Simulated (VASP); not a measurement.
# MgAu in VASP: single point with LDA

Aim: the single point of MgAu with LDA.

Program: VASP 6.6.1. These are calculated values, not measurements. Logs are shortened: lines on timing, memory, paths and dates and some standing lists are left out, and cuts for length are marked.

## 1. The cell of the first run

The cell holds a slab with vacuum, 6 atoms: a = 3.259 Å, b = 3.259 Å, c = 20.148 Å, α = 90.00°, β = 90.00°, γ = 90.00°.

## 2. Single point, LDA

Contents of INCAR:

```
ALGO = Normal
DIPOL = 0.5 0.5 0.500
EDIFF = 1E-6
ENCUT = 520
GGA = CA
IDIPOL = 3
ISIF = 2
ISMEAR = -1
LASPH = T
LCHARG = F
LDIPOL = T
LREAL = F
LWAVE = F
NBANDS = 28
NELM = 80
PREC = Accurate
SIGMA = 0.01
```

Contents of KPOINTS:

```
k-points
0
Gamma
  5 5 1
```

Contents of POSCAR:

```
MgAu
1.0
    3.2590000000      0.0000000000      0.0000000000
    0.0000000000      3.2590000000      0.0000000000
    0.0000000000      0.0000000000     20.1475000000
Mg Au
3 3
Direct
    0.5000000000      0.5000000000      0.3786822186
    0.5000000000      0.5000000000      0.5404392605
    0.5000000000      0.5000000000      0.7021963023
    0.0000000000      0.0000000000      0.2978036977
    0.0000000000      0.0000000000      0.4595607395
    0.0000000000      0.0000000000      0.6213177814
```

Potentials or basis: VASP PAW LDA potentials, release 64 (Mg, Au).

On the command line:

```bash
> cat potpaw_LDA.64/Mg/POTCAR potpaw_LDA.64/Au/POTCAR > POTCAR
> mpirun -np 1 vasp_std > vasp.out
```

OUTCAR:

```text
EDIFF = 1E-6
   ENCUT = 520
   GGA = CA
   ISIF = 2
   ISMEAR = -1
   LASPH = T
   LREAL = F
   NELM = 80
   PREC = Accurate

 ion  position               nearest neighbor table
   1  0.500  0.500  0.379-   4 2.82   5 2.82   4 2.82   5 2.82   4 2.82   5 2.82   4 2.82   5 2.82
                             2 3.26
   2  0.500  0.500  0.540-   6 2.82   6 2.82   6 2.82   6 2.82   5 2.82   5 2.82   5 2.82   5 2.82
                             3 3.26   1 3.26
   3  0.500  0.500  0.702-   6 2.82   6 2.82   6 2.82   6 2.82   2 3.26
   4  0.000  0.000  0.298-   1 2.82   1 2.82   1 2.82   1 2.82   5 3.26
   5  0.000  0.000  0.460-   1 2.82   1 2.82   1 2.82   1 2.82   2 2.82   2 2.82   2 2.82   2 2.82
                             4 3.26   6 3.26
   6  0.000  0.000  0.621-   2 2.82   3 2.82   2 2.82   3 2.82   2 2.82   3 2.82   2 2.82   3 2.82
                             5 3.26

  LATTYP: Found a simple tetragonal cell.
 ALAT       =     3.2590000000
 C/A-ratio  =     6.1821110770

  Lattice vectors:

 A1 = (   3.2590000000,   0.0000000000,   0.0000000000)
 A2 = (   0.0000000000,   3.2590000000,   0.0000000000)
 A3 = (   0.0000000000,   0.0000000000,  20.1475000000)

Analysis of symmetry for initial positions (statically):
=====================================================================
 Subroutine PRICEL returns:
 Original cell was already a primitive cell.

 Routine SETGRP: Setting up the symmetry group for a
 simple tetragonal supercell.

 Subroutine GETGRP returns: Found  8 space group operations
 (whereof  8 operations were pure point group operations)
 out of a pool of 16 trial point group operations.

The static configuration has the point symmetry C_4v.

Analysis of symmetry for dynamics (positions and initial velocities):
=====================================================================
 Subroutine PRICEL returns:
 Original cell was already a primitive cell.

 Routine SETGRP: Setting up the symmetry group for a
 simple tetragonal supercell.

 Subroutine GETGRP returns: Found  8 space group operations
 (whereof  8 operations were pure point group operations)
 out of a pool of 16 trial point group operations.

The dynamic configuration has the point symmetry C_4v.

 Subroutine INISYM returns: Found  8 space group operations
 (whereof  8 operations are pure point group operations),
 and found     1 'primitive' translations

----------------------------------------------------------------------------------------

                                     Primitive cell

  volume of cell :     213.9882

  direct lattice vectors                    reciprocal lattice vectors
     3.259000000  0.000000000  0.000000000     0.306842590  0.000000000  0.000000000
     0.000000000  3.259000000  0.000000000     0.000000000  0.306842590  0.000000000
     0.000000000  0.000000000 20.147500000     0.000000000  0.000000000  0.049633950

  length of vectors
     3.259000000  3.259000000 20.147500000     0.306842590  0.306842590  0.049633950

  position of ions in fractional coordinates (direct lattice)
     0.500000000  0.500000000  0.378682219
     0.500000000  0.500000000  0.540439261
     0.500000000  0.500000000  0.702196302
     0.000000000  0.000000000  0.297803698
     0.000000000  0.000000000  0.459560739
     0.000000000  0.000000000  0.621317781

  ion indices of the primitive-cell ions
   primitive index   ion index
                 1           1
                 2           2
                 3           3
                 4           4
                 5           5
                 6           6

----------------------------------------------------------------------------------------

 KPOINTS: k-points

Automatic generation of k-mesh.
 Grid dimensions read from file:
 generate k-points for:    5    5    1

 Generating k-lattice:

  Cartesian coordinates                     Fractional coordinates (reciprocal lattice)
     0.061368518  0.000000000  0.000000000     0.200000000  0.000000000  0.000000000
     0.000000000  0.061368518  0.000000000     0.000000000  0.200000000  0.000000000
     0.000000000  0.000000000  0.049633950     0.000000000  0.000000000  1.000000000

  Length of vectors
     0.061368518  0.061368518  0.049633950

  Shift w.r.t. Gamma in fractional coordinates (k-lattice)
     0.000000000  0.000000000  0.000000000

 Subroutine IBZKPT returns following result:
 ===========================================

 Found      6 irreducible k-points:

 Following reciprocal coordinates:
            Coordinates               Weight
  0.000000  0.000000  0.000000      1.000000
  0.200000  0.000000  0.000000      4.000000
  0.400000  0.000000  0.000000      4.000000
  0.200000  0.200000  0.000000      4.000000
  0.400000  0.200000  0.000000      8.000000
  0.400000  0.400000  0.000000      4.000000
   k-points           NKPTS =      6   k-points in BZ     NKDIM =      6   number of bands    NBANDS=     28
   number of dos      NEDOS =    301   number of ions     NIONS =      6
   total plane-waves  NPLWV =  86400
   dimension x,y,z NGX =    24 NGY =   24 NGZ =  150
   dimension x,y,z NGXF=    48 NGYF=   48 NGZF=  300
   ions per type =               3   3
   NGX,Y,Z   is equivalent  to a cutoff of  12.24, 12.24, 12.38 a.u.
   NGXF,Y,Z  is equivalent  to a cutoff of  24.49, 24.49, 24.75 a.u.
 SYSTEM =  unknown system
   PREC   = accura    normal or accurate (medium, high low for compatibility)
   ISTART =      0    job   : 0-new  1-cont  2-samecut
   ICHARG =      2    charge: 1-file 2-atom 10-const
   ISPIN  =      1    spin polarized calculation?
   LNONCOLLINEAR =      F non collinear calculations
   LSORBIT =      F    spin-orbit coupling
   LASPH  =      T    aspherical Exc in radial PAW
   ENCUT  =  520.0 eV  38.22 Ry    6.18 a.u.   6.06  6.06 37.46*2*pi/ulx,y,z
   NELM   =     80;   NELMIN=  2; NELMDL= -5     # of ELM steps
   EDIFF  = 0.1E-05   stopping-criterion for ELM
   LREAL  =      F    real-space projection
   EDIFFG = 0.1E-04   stopping-criterion for IOM
   NSW    =      0    number of steps for IOM
   IBRION =     -1    ionic relax: 0-MD 1-quasi-New 2-CG
   NFREE  =      0    steps in history (QN), initial steepest desc. (CG)
   ISIF   =      2    stress and relaxation
   ISYM   =      2    0-nonsym 1-usesym 2-fastsym
   POTIM  = 0.5000    time-step for ionic-motion
   TEBEG  =    0.0;   TEEND  =   0.0 temperature during run
   PSTRESS=    0.0 pullay stress
   NELECT =      39.0000    total number of electrons
   NUPDOWN=      -1.0000    fix difference up-down
   EMIN   =  10.00;   EMAX   =-10.00  energy-range for DOS
   EFERMI =   0.00;   METHOD = LEGACY
   ISMEAR =    -1;   SIGMA  =   0.01  broadening in eV -4-tet -1-fermi 0-gaus
   EFERMI_NEDOS =   21; number of points for ismear=-14 and -15
   IALGO  =     38    algorithm
   IMIX   =      4    mixing-type and parameters
     AMIX     =   0.40;   BMIX     =  1.00
     AMIX_MAG =   1.60;   BMIX_MAG =  1.00
  volume/ion in A,a.u.               =      35.66       240.68
  Fermi-wavevector in a.u.,A,eV,Ry     =   0.928182  1.754009 11.721712  0.861522
  Thomas-Fermi vector in A             =   2.054331
   LORBIT       =      0    0 simple, 1 ext, 2 COOP (PROOUT), +10 PAW based schemes
   GGA     = CA    functional components
   LHFCALC =     F    Hartree Fock is set to
   AEXX    =    0.0000 exact exchange contribution
   IVDW    =     0    specifies the selected vdW correction
   LEPSILON=     F    determine dielectric tensor
   LRPA    =     F    only Hartree local field effects (RPA)
 non-spin polarized calculation
  energy-cutoff  :      520.00
  volume of cell :      213.99
 maximum number of plane-waves:      5806
   NGX = 13   NGY = 13   NGZ = 75

 dipolmoment           0.000000      0.000000      0.188883 electrons x Angstroem

 number of electron      38.9999992 magnetization

 dipolmoment           0.000000      0.000000     -0.090532 electrons x Angstroem

 Free energy of the ion-electron system (eV)
  ---------------------------------------------------
  ext. energy  EPLUGINS =         0.00000000
  ---------------------------------------------------
  free energy    TOTEN  =       -20.54437873 eV

  energy without entropy =      -20.54298183  energy(sigma->0) =      -20.54368028

 E-fermi :   0.9744     XC(G=0):  -6.5308

 val. band max:        0.9549323786   @ k =   0.2000   0.0000   0.0000
 cond. band min:       1.0358975916   @ k =   0.4000   0.2000   0.0000
 fundamental gap:      0.0809652129
 Fermi energy:         0.9744324450

 k-point     1 :       0.0000    0.0000    0.0000
  band No.  band energies     occupation
      1      -7.7210      2.00000
      2      -6.7362      2.00000
      3      -5.2814      2.00000
      4      -4.7244      2.00000
      5      -4.5839      2.00000
      6      -4.5571      2.00000
[... 20 lines left out ...]
     27       8.0326      0.00000
     28       8.0326      0.00000

 k-point     2 :       0.2000    0.0000    0.0000
  band No.  band energies     occupation
      1      -7.1025      2.00000
      2      -6.1405      2.00000
      3      -4.8965      2.00000
      4      -4.5781      2.00000
      5      -4.3618      2.00000
      6      -4.3368      2.00000
[... 20 lines left out ...]
     27       6.8755      0.00000
     28       7.2865      0.00000

 k-point     3 :       0.4000    0.0000    0.0000
  band No.  band energies     occupation
      1      -5.7768      2.00000
      2      -5.1196      2.00000
      3      -4.9937      2.00000
      4      -4.4689      2.00000
      5      -4.3515      2.00000
      6      -3.8415      2.00000
[... 20 lines left out ...]
     27       6.6426      0.00000
     28       7.5967      0.00000

 k-point     4 :       0.2000    0.2000    0.0000
  band No.  band energies     occupation
      1      -6.4943      2.00000
      2      -5.5563      2.00000
      3      -4.6333      2.00000
      4      -4.3539      2.00000
      5      -4.2258      2.00000
      6      -4.0719      2.00000
[... 20 lines left out ...]
     27       6.4582      0.00000
     28       6.6287      0.00000

 k-point     5 :       0.4000    0.2000    0.0000
  band No.  band energies     occupation
      1      -5.2491      2.00000
      2      -4.9060      2.00000
      3      -4.6003      2.00000
      4      -4.3750      2.00000
      5      -4.1332      2.00000
      6      -4.1086      2.00000
[... 20 lines left out ...]
     27       6.8966      0.00000
     28       6.9549      0.00000

 k-point     6 :       0.4000    0.4000    0.0000
  band No.  band energies     occupation
      1      -5.1306      2.00000
      2      -4.8819      2.00000
      3      -4.6908      2.00000
      4      -4.5789      2.00000
      5      -4.3305      2.00000
      6      -4.0952      2.00000
[... 20 lines left out ...]
     27       5.5346      0.00000
     28       5.7830      0.00000

------------------------ aborting loop because EDIFF is reached ----------------------------------------

 vacuum level on the upper side and lower side of the slab       (xc-potential included)        -1.138         0.481

  FORCE on cell =-STRESS in cart. coord.  units (eV):
  Direction    XX          YY          ZZ          XY          YZ          ZX
  --------------------------------------------------------------------------------------
  -------------------------------------------------------------------------------------
  Total       -4.4340092     -4.4340092     -3.9569007      0.0000000      0.0000000     -0.0000000
  in kB      -33.1984099    -33.1984099    -29.6261930      0.0000000      0.0000000     -0.0000000
  external PRESSURE =     -32.0076709 kB  Pullay stress =       0.0000000 kB

 VOLUME and BASIS-vectors are now :
 -----------------------------------------------------------------------------
  energy-cutoff  :      520.00
  volume of cell :      213.99
      direct lattice vectors                 reciprocal lattice vectors
     3.259000000  0.000000000  0.000000000     0.306842590  0.000000000  0.000000000
     0.000000000  3.259000000  0.000000000     0.000000000  0.306842590  0.000000000
     0.000000000  0.000000000 20.147500000     0.000000000  0.000000000  0.049633950

 POSITION                                       TOTAL-FORCE (eV/Angst)
 -----------------------------------------------------------------------------------
      1.62950      1.62950      7.62950        -0.000000     -0.000000     -0.663361
      1.62950      1.62950     10.88850        -0.000000     -0.000000     -0.014494
      1.62950      1.62950     14.14750         0.000000      0.000000     -0.689600
      0.00000      0.00000      6.00000        -0.000000      0.000000      0.768317
      0.00000      0.00000      9.25900        -0.000000     -0.000000      0.324237
      0.00000      0.00000     12.51800         0.000000     -0.000000      0.274901
 -----------------------------------------------------------------------------------
    total drift:                                0.000000      0.000000     -0.000568

  FREE ENERGIE OF THE ION-ELECTRON SYSTEM (eV)
  ---------------------------------------------------
  free  energy   TOTEN  =       -20.5443787332 eV

  energy  without entropy=      -20.5429818334  energy(sigma->0) =      -20.54368028

 vacuum level on the upper side and lower side of the slab         4.288         5.939
```

It took 80 s on 1 thread of Intel Xeon 8259CL, shared host; peak memory 0.24 GiB.

Results:

```
Free energy            : -20.5444 eV
Largest force          : 0.768 eV/Å
Band gap on the k mesh : zero (an odd number of electrons rules out a gap without spin polarisation)
```

Forces in eV/Å, atoms in the order of the input:
```
Mg   0.000  0.000 -0.663
Mg   0.000  0.000 -0.014
Mg   0.000  0.000 -0.690
Au   0.000  0.000  0.768
Au   0.000  0.000  0.324
Au   0.000  0.000  0.275
```

Caveat: the k points lie up to 0.39 Å⁻¹ apart, too coarse for converged energies and pressures of a metal; spin-orbit coupling is left out, which moves the levels of the heavy elements.
